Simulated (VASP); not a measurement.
**AgB4: single point with PBE+D3(BJ)**

The system is AgB4.

```xyz
5
Lattice="3.0619 0.0000 0.0000 -1.5309 2.6517 0.0000 0.0000 0.0000 6.2207" Properties=species:S:1:pos:R:3 pbc="T T T"
Ag    0.0000    0.0000    0.0000
B     0.0000    1.7678    4.6403
B     1.5309    0.8839    4.6403
B     0.0000    1.7678    1.5803
B     1.5309    0.8839    1.5803
```

```json
{
 "Program": "VASP 6.6.1",
 "Task": "single point",
 "Functional": "PBE",
 "Dispersion": "D3(BJ)",
 "Potentials or basis": "VASP PAW PBE potentials, release 64 (Ag, B)",
 "Cutoff": "500 eV",
 "k mesh": "6 × 6 × 4",
 "Occupations": "gaussian, width 0.1 eV",
 "Spin": "no spin polarisation"
}
```

```yaml
Pressure: 8.7 GPa
Largest_force: 1.226 eV/Å
Band_gap_on_the_k_mesh: zero (an odd number of electrons rules out a gap without spin polarisation)
Dispersion_energy_per_atom: -0.254 eV
```

Forces on the atoms (eV/Å):
```
Ag   0.000  0.000  0.000
B    0.000  0.000 -1.226
B    0.000  0.000 -1.226
B    0.000  0.000  1.226
B    0.000  0.000  1.226
```

Stress tensor (GPa, compression positive):
```
 0.88  0.00  0.00
 0.00  0.88  0.00
 0.00  0.00 24.48
```

Levels at points of the mesh, in eV from the Fermi level:
```csv
k point,band 8,band 9,band 10,band 11,band 12,band 13,band 14,band 15
"(0.00, 0.00, 0.00)",-4.35,-0.57,0.62,0.62,1.19,1.19,6.27,6.63
"(0.50, 0.00, 0.00)",-3.80,-2.93,-2.30,-2.16,0.09,1.53,4.28,4.86
"(0.00, 0.00, 0.50)",-3.30,-2.39,0.46,0.46,1.37,1.37,6.27,6.84
"(0.50, 0.00, 0.50)",-3.93,-3.62,-2.13,-0.39,-0.15,2.45,2.77,3.32
```

It took 19 s on 1 thread of Intel Xeon 8481C, with other jobs on the host, peak memory 0.19 GiB.

Caveat: the k points lie up to 0.39 Å⁻¹ apart, too coarse for converged energies and pressures of a metal; an odd number of electrons without spin polarisation forces a metal; a magnetic or distorted state may lie lower.
